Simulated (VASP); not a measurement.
# FeB17N18 (a cell with a defect) in VASP: electric field gradients with PBE

Aim: the electric field gradients of FeB17N18 (a cell with a defect) with PBE.

Program: VASP 6.6.1. These are calculated values, not measurements. Logs are shortened: lines on timing, memory, paths and dates and some standing lists are left out, and cuts for length are marked.

### Step 1. The cell of the first run

The cell holds a defect, 36 atoms: a = 7.505 Å, b = 7.505 Å, c = 7.369 Å, α = 90.00°, β = 90.00°, γ = 120.00°.

### Step 2. Electric field gradients, PBE, collinear spin, ferromagnetic start

Contents of INCAR:

```
SYSTEM = FeB17N18
PREC = Accurate ; ENCUT = 520
EDIFF = 1E-8 ; ISMEAR = -1
SIGMA = 0.01 ; LREAL = Auto
LASPH = .TRUE. ; NELM = 150
ALGO = Normal ; ISIF = 2
LWAVE = .FALSE. ; LCHARG = .FALSE.
ISPIN = 2 ; MAGMOM = 5 0 0 0 0 0 0 0 0 0 0 0 0 0 0 0 0 0 0 0 0 0 0 0 0 0 0 0 0 0 0 0 0 0 0 0
LORBIT = 11 ; LMAXMIX = 4
GGA = PE ; LEFG = .TRUE.
NBANDS = 102
```

Contents of KPOINTS:

```
regular mesh
0
G
  3 3 3
  0 0 0
```

Contents of POSCAR:

```
FeB17N18
1.0
    7.5049186035      0.0000000000      0.0000000000
   -3.7524593018      6.4994501639      0.0000000000
    0.0000000000      0.0000000000      7.3693201700
Fe B N
1 17 18
Direct
    0.2222222222      0.1111111111      0.7500000000
    0.2222222222      0.4444444444      0.7500000000
    0.2222222222      0.7777777778      0.7500000000
    0.5555555556      0.1111111111      0.7500000000
    0.5555555556      0.4444444444      0.7500000000
    0.5555555556      0.7777777778      0.7500000000
    0.8888888889      0.1111111111      0.7500000000
    0.8888888889      0.4444444444      0.7500000000
    0.8888888889      0.7777777778      0.7500000000
    0.1111111111      0.2222222222      0.2500000000
    0.1111111111      0.5555555556      0.2500000000
    0.1111111111      0.8888888889      0.2500000000
    0.4444444444      0.2222222222      0.2500000000
    0.4444444444      0.5555555556      0.2500000000
    0.4444444444      0.8888888889      0.2500000000
    0.7777777778      0.2222222222      0.2500000000
    0.7777777778      0.5555555556      0.2500000000
    0.7777777778      0.8888888889      0.2500000000
    0.0000000000      0.0000000000      0.7500000000
    0.0000000000      0.3333333333      0.7500000000
    0.0000000000      0.6666666667      0.7500000000
    0.3333333333      0.0000000000      0.7500000000
    0.3333333333      0.3333333333      0.7500000000
    0.3333333333      0.6666666667      0.7500000000
    0.6666666667      0.0000000000      0.7500000000
    0.6666666667      0.3333333333      0.7500000000
    0.6666666667      0.6666666667      0.7500000000
    0.0000000000      0.0000000000      0.2500000000
    0.0000000000      0.3333333333      0.2500000000
    0.0000000000      0.6666666667      0.2500000000
    0.3333333333      0.0000000000      0.2500000000
    0.3333333333      0.3333333333      0.2500000000
    0.3333333333      0.6666666667      0.2500000000
    0.6666666667      0.0000000000      0.2500000000
    0.6666666667      0.3333333333      0.2500000000
    0.6666666667      0.6666666667      0.2500000000
```

Potentials or basis: VASP PAW PBE potentials, release 64 (Fe, B, N).

The run is started by

```sh
$ cat potpaw_PBE.64/Fe/POTCAR potpaw_PBE.64/B/POTCAR potpaw_PBE.64/N/POTCAR > POTCAR
$ mpirun -np 1 vasp_std > vasp.out
```

OUTCAR:

```text
SYSTEM = FeB17N18
   PREC = Accurate
   ENCUT = 520
   EDIFF = 1E-8
   ISMEAR = -1
   LREAL = Auto
   LASPH = .TRUE.
   NELM = 150
   ISIF = 2
   ISPIN = 2
   LORBIT = 11
   GGA = PE

 ion  position               nearest neighbor table
   1  0.222  0.111  0.750-  23 1.44  19 1.44  22 1.44   9 2.50   2 2.50   3 2.50   7 2.50   5 2.50
                             4 2.50
   2  0.222  0.444  0.750-  20 1.44  23 1.44  24 1.44   1 2.50
   3  0.222  0.778  0.750-  22 1.44  21 1.44  24 1.44   1 2.50
   4  0.556  0.111  0.750-  26 1.44  25 1.44  22 1.44   1 2.50
   5  0.556  0.444  0.750-  26 1.44  27 1.44  23 1.44   1 2.50
   6  0.556  0.778  0.750-  25 1.44  27 1.44  24 1.44
   7  0.889  0.111  0.750-  20 1.44  25 1.44  19 1.44   1 2.50
   8  0.889  0.444  0.750-  26 1.44  20 1.44  21 1.44
   9  0.889  0.778  0.750-  19 1.44  27 1.44  21 1.44   1 2.50
  10  0.111  0.222  0.250-  28 1.44  32 1.44  29 1.44
  11  0.111  0.556  0.250-  33 1.44  30 1.44  29 1.44
  12  0.111  0.889  0.250-  30 1.44  31 1.44  28 1.44
  13  0.444  0.222  0.250-  31 1.44  32 1.44  35 1.44
  14  0.444  0.556  0.250-  33 1.44  32 1.44  36 1.44
  15  0.444  0.889  0.250-  33 1.44  31 1.44  34 1.44
[... 19 lines left out ...]
  35  0.667  0.333  0.250-  16 1.44  17 1.44  13 1.44
  36  0.667  0.667  0.250-  18 1.44  17 1.44  14 1.44

  LATTYP: Found a hexagonal cell.
 ALAT       =     7.5049186035
 C/A-ratio  =     0.9819320581

  Lattice vectors:

 A1 = (   7.5049186035,   0.0000000000,   0.0000000000)
 A2 = (  -3.7524593018,   6.4994501639,   0.0000000000)
 A3 = (   0.0000000000,   0.0000000000,   7.3693201700)

Analysis of symmetry for initial positions (statically):
=====================================================================
 Subroutine PRICEL returns:
 Original cell was already a primitive cell.

 Routine SETGRP: Setting up the symmetry group for a
 hexagonal supercell.

 Subroutine GETGRP returns: Found 12 space group operations
 (whereof  2 operations were pure point group operations)
 out of a pool of 24 trial point group operations.

The static configuration has the point symmetry C_1h.
 The point group associated with its full space group is D_3h.

Analysis of symmetry for dynamics (positions and initial velocities):
=====================================================================
 Subroutine PRICEL returns:
 Original cell was already a primitive cell.

 Routine SETGRP: Setting up the symmetry group for a
 hexagonal supercell.

 Subroutine GETGRP returns: Found 12 space group operations
 (whereof  2 operations were pure point group operations)
 out of a pool of 24 trial point group operations.

The dynamic configuration has the point symmetry C_1h.
 The point group associated with its full space group is D_3h.

Analysis of structural, dynamic, and magnetic symmetry:
=====================================================================
 Subroutine PRICEL returns:
 Original cell was already a primitive cell.

 Routine SETGRP: Setting up the symmetry group for a
 hexagonal supercell.

 Subroutine GETGRP returns: Found 12 space group operations
 (whereof  2 operations were pure point group operations)
 out of a pool of 24 trial point group operations.

The overall configuration has the point symmetry C_1h.
 The point group associated with its full space group is D_3h.

 Subroutine INISYM returns: Found 12 space group operations
 (whereof  2 operations are pure point group operations),
 and found     1 'primitive' translations

----------------------------------------------------------------------------------------

                                     Primitive cell

  volume of cell :     359.4596

  direct lattice vectors                    reciprocal lattice vectors
     7.504918604  0.000000000  0.000000000     0.133245949  0.076929584  0.000000000
    -3.752459302  6.499450164  0.000000000     0.000000000  0.153859169  0.000000000
     0.000000000  0.000000000  7.369320170     0.000000000  0.000000000  0.135697727

  length of vectors
     7.504918604  7.504918603  7.369320170     0.153859169  0.153859169  0.135697727

  position of ions in fractional coordinates (direct lattice)
     0.222222222  0.111111111  0.750000000
[... 172 lines left out ...]

  energy without entropy =     -303.99026905  energy(sigma->0) =     -303.99180407

 E-fermi :   4.0875     XC(G=0):  -9.5191

 val. band max:        3.8876875687   @ k =   0.3333   0.0000   0.0000
 cond. band min:       4.1033794593   @ k =   0.3333   0.0000   0.3333
 fundamental gap:      0.2156918907
 Fermi energy:         4.0874966141

 spin component 1

 k-point     1 :       0.0000    0.0000    0.0000
  band No.  band energies     occupation
      1     -16.4178      1.00000
      2     -15.9161      1.00000
      3     -14.6614      1.00000
      4     -14.6614      1.00000
      5     -14.3995      1.00000
      6     -14.3790      1.00000
[... 523 lines left out ...]
     85       8.0613      0.00000
     86       8.1775      0.00000
 Fermi energy:         4.0874966141

 spin component 2

 k-point     1 :       0.0000    0.0000    0.0000
  band No.  band energies     occupation
      1     -16.3880      1.00000
      2     -15.9155      1.00000
      3     -14.6096      1.00000
      4     -14.6096      1.00000
      5     -14.3858      1.00000
      6     -14.3700      1.00000
[... 523 lines left out ...]
     85       8.1356      0.00000
     86       8.1810      0.00000
 [bands above 86 left out]

------------------------ aborting loop because EDIFF is reached ----------------------------------------

  FORCE on cell =-STRESS in cart. coord.  units (eV):
  Direction    XX          YY          ZZ          XY          YZ          ZX
  --------------------------------------------------------------------------------------
  -------------------------------------------------------------------------------------
  Total       52.5294415     52.5294415      3.2435923     -0.0000000     -0.0000000     -0.0000000
  in kB      234.1333806    234.1333806     14.4572872     -0.0000000     -0.0000000     -0.0000000
  external PRESSURE =     160.9080161 kB  Pullay stress =       0.0000000 kB

 VOLUME and BASIS-vectors are now :
 -----------------------------------------------------------------------------
  energy-cutoff  :      520.00
  volume of cell :      359.46
      direct lattice vectors                 reciprocal lattice vectors
     7.504918604  0.000000000  0.000000000     0.133245949  0.076929584  0.000000000
    -3.752459302  6.499450164  0.000000000     0.000000000  0.153859169  0.000000000
     0.000000000  0.000000000  7.369320170     0.000000000  0.000000000  0.135697727

 POSITION                                       TOTAL-FORCE (eV/Angst)
 -----------------------------------------------------------------------------------
      1.25082      0.72216      5.52699        -0.000000     -0.000000     -0.000000
     -0.00000      2.88864      5.52699        -0.712584      0.722670     -0.000000
     -1.25082      5.05513      5.52699         0.269558     -0.978451     -0.000000
      3.75246      0.72216      5.52699         0.982142      0.255781     -0.000000
      2.50164      2.88864      5.52699         0.712584      0.722670      0.000000
      1.25082      5.05513      5.52699        -0.000000     -0.000000     -0.000000
[... 28 lines left out ...]
      3.75246      2.16648      1.84233         0.028671      0.016553     -0.000000
      2.50164      4.33297      1.84233         0.003266     -0.001885     -0.000000
 -----------------------------------------------------------------------------------
    total drift:                                0.000001     -0.000011     -0.000000

  FREE ENERGIE OF THE ION-ELECTRON SYSTEM (eV)
  ---------------------------------------------------
  free  energy   TOTEN  =      -303.9933390926 eV

  energy  without entropy=     -303.9902690487  energy(sigma->0) =     -303.99180407

 Electric field gradients (V/A^2)
---------------------------------------------------------------------
 ion       V_xx      V_yy      V_zz      V_xy      V_xz      V_yz
---------------------------------------------------------------------
   1      -1.289    -1.290     2.579    -0.000     0.000    -0.000
   2     -11.260   -14.739    25.999    -4.246     0.000     0.000
   3     -17.546    -8.453    25.999    -0.616     0.000     0.000
   4     -10.192   -15.807    25.999     3.629    -0.000     0.000
   5     -11.260   -14.739    25.999     4.246    -0.000    -0.000
   6     -16.379   -16.379    32.758    -0.000    -0.000    -0.000
[... 28 lines left out ...]
  35      -1.644    -1.446     3.090    -0.172    -0.000    -0.000
  36      -1.414    -1.581     2.995    -0.144    -0.000    -0.000
---------------------------------------------------------------------

 Electric field gradients after diagonalization (V/A^2)
 (convention: |V_zz| > |V_xx| > |V_yy|)
----------------------------------------------------------------------
 ion       V_xx      V_yy      V_zz     asymmetry (V_yy - V_xx)/ V_zz
----------------------------------------------------------------------
   1      -1.290    -1.289     2.579       0.000
   2     -17.588    -8.411    25.999       0.353
   3     -17.588    -8.411    25.999       0.353
   4     -17.588    -8.411    25.999       0.353
   5     -17.588    -8.411    25.999       0.353
   6     -16.379   -16.379    32.758       0.000
[... 28 lines left out ...]
  35      -1.743    -1.346     3.090       0.129
  36      -1.664    -1.331     2.995       0.111
----------------------------------------------------------------------

           NMR quadrupolar parameters

 Cq : quadrupolar parameter    Cq=e*Q*V_zz/h
 eta: asymmetry parameters     (V_yy - V_xx)/ V_zz
 Q  : nuclear electric quadrupole moment in mb (millibarn)
----------------------------------------------------------------------
 ion       Cq(MHz)       eta       Q (mb)
----------------------------------------------------------------------
   1       0.006       0.000       1.000
   2       0.063       0.353       1.000
   3       0.063       0.353       1.000
   4       0.063       0.353       1.000
   5       0.063       0.353       1.000
   6       0.079       0.000       1.000
[... 28 lines left out ...]
  35       0.007       0.129       1.000
  36       0.007       0.111       1.000
----------------------------------------------------------------------

 total charge

# of ion       s       p       d       tot
------------------------------------------
    1        1.054   1.252   7.674   9.980
    2        0.736   1.441   0.000   2.177
    3        0.736   1.441   0.000   2.177
    4        0.736   1.441   0.000   2.177
    5        0.736   1.441   0.000   2.177
    6        0.744   1.436   0.000   2.180
[... 28 lines left out ...]
   35        1.226   2.798   0.000   4.024
   36        1.226   2.798   0.000   4.024
--------------------------------------------------
tot         35.895  75.987   7.674 119.556

 magnetization (x)

# of ion       s       p       d       tot
------------------------------------------
    1        0.001  -0.010   0.628   0.619
    2        0.001   0.012   0.000   0.013
    3        0.001   0.012   0.000   0.013
    4        0.001   0.012   0.000   0.013
    5        0.001   0.012   0.000   0.013
    6        0.002   0.029   0.000   0.031
[... 28 lines left out ...]
   35       -0.000   0.000   0.000   0.000
   36       -0.000  -0.000   0.000  -0.000
--------------------------------------------------
tot          0.003   0.156   0.628   0.786
```

Wall time 13 min (1 thread of Intel Xeon 6975P-C (Granite Rapids), shared host); peak memory 0.72 GiB.

Results:

- Free energy: -303.9933 eV
- Pressure: 16.1 GPa
- Largest force: 17.922 eV/Å
- Band gap on the k mesh: zero (filled and empty bands overlap)
- Net moment: 1.00 μB per cell
- Site moments: Fe +0.62; B +0.01, +0.03, +0.00, -0.00 (each value once); N +0.01, -0.00, +0.00 (each value once) μB
- Largest electric field gradient by atom: Fe +2.6; B +26.0, +32.8, +34.3, +34.9, +34.8 (each value once); N +7.7, +2.3, +5.0, +2.9, +3.1, +3.0 (each value once) V/Å²
- Valence electrons inside the program's atomic spheres: Fe 9.98; B 2.18, 2.17 (each value once); N 4.08, 4.02, 4.01 (each value once)

Forces on the atoms (eV/Å):
```
Fe    0.000   0.000   0.000
B    -0.713   0.723   0.000
B     0.270  -0.978   0.000
B     0.982   0.256   0.000
B     0.713   0.723   0.000
B     0.000   0.000   0.000
B    -0.982   0.256   0.000
B     0.000   0.000   0.000
B    -0.270  -0.978   0.000
B     0.092  -0.053   0.000
B     0.006   0.003   0.000
B     0.000   0.106   0.000
B    -0.092  -0.053   0.000
B     0.000  -0.072   0.000
B    -0.063   0.036   0.000
B     0.000  -0.007   0.000
B    -0.006   0.003   0.000
B     0.063   0.036   0.000
N   -15.521  -8.961   0.000
N     0.203  -0.117   0.000
N     0.000   0.234   0.000
N    15.521  -8.961   0.000
N     0.000  17.922   0.000
N     0.188   0.108   0.000
N     0.000  -0.217   0.000
N    -0.203  -0.117   0.000
N    -0.188   0.108   0.000
N    -0.049  -0.028   0.000
N    -0.029   0.017   0.000
N     0.000  -0.033   0.000
N     0.049  -0.028   0.000
N     0.000   0.056   0.000
N    -0.003  -0.002   0.000
N     0.000   0.004   0.000
N     0.029   0.017   0.000
N     0.003  -0.002   0.000
```

Stress tensor (GPa, compression positive):
```
23.41  0.00  0.00
 0.00 23.41  0.00
 0.00  0.00  1.45
```

Electric field gradients, principal values (V/Å²):
```csv
atom,least,middle,greatest (by size)
1 Fe,-1.289,-1.290,2.579
2 B,-8.411,-17.588,25.999
3 B,-8.411,-17.588,25.999
4 B,-8.411,-17.588,25.999
5 B,-8.411,-17.588,25.999
6 B,-16.379,-16.379,32.758
7 B,-8.411,-17.587,25.998
8 B,-17.164,-17.164,34.328
9 B,-8.411,-17.588,25.999
10 B,-17.317,-17.554,34.871
11 B,-17.382,-17.389,34.771
12 B,-17.317,-17.554,34.871
13 B,-17.317,-17.553,34.871
14 B,-17.266,-17.493,34.759
15 B,-17.266,-17.493,34.759
16 B,-17.382,-17.389,34.771
17 B,-17.382,-17.389,34.771
18 B,-17.266,-17.493,34.759
19 N,-2.981,-4.711,7.692
20 N,-0.902,-1.378,2.280
21 N,-0.902,-1.380,2.281
22 N,-2.982,-4.707,7.689
23 N,-2.983,-4.708,7.691
24 N,-0.728,-4.266,4.994
25 N,-0.727,-4.268,4.995
26 N,-0.903,-1.379,2.282
27 N,-0.728,-4.267,4.994
28 N,-1.424,-1.504,2.928
29 N,-1.348,-1.742,3.091
30 N,-1.347,-1.744,3.091
31 N,-1.426,-1.500,2.926
32 N,-1.424,-1.501,2.925
33 N,-1.331,-1.664,2.995
34 N,-1.333,-1.663,2.996
35 N,-1.346,-1.743,3.090
36 N,-1.331,-1.664,2.995
```

Caveat: atoms lie so close that the PAW spheres overlap strongly, which falsifies energies and pressures; without QUAD_EFG the Cq values of the log hold for a quadrupole moment of 1 mb, not for the nuclei. With open d or f shells a metallic result of PBE can be an artefact of self-interaction; +U or a hybrid may open a gap.

The gap in the log of VASP goes by the Fermi energy; the results here count the filled bands.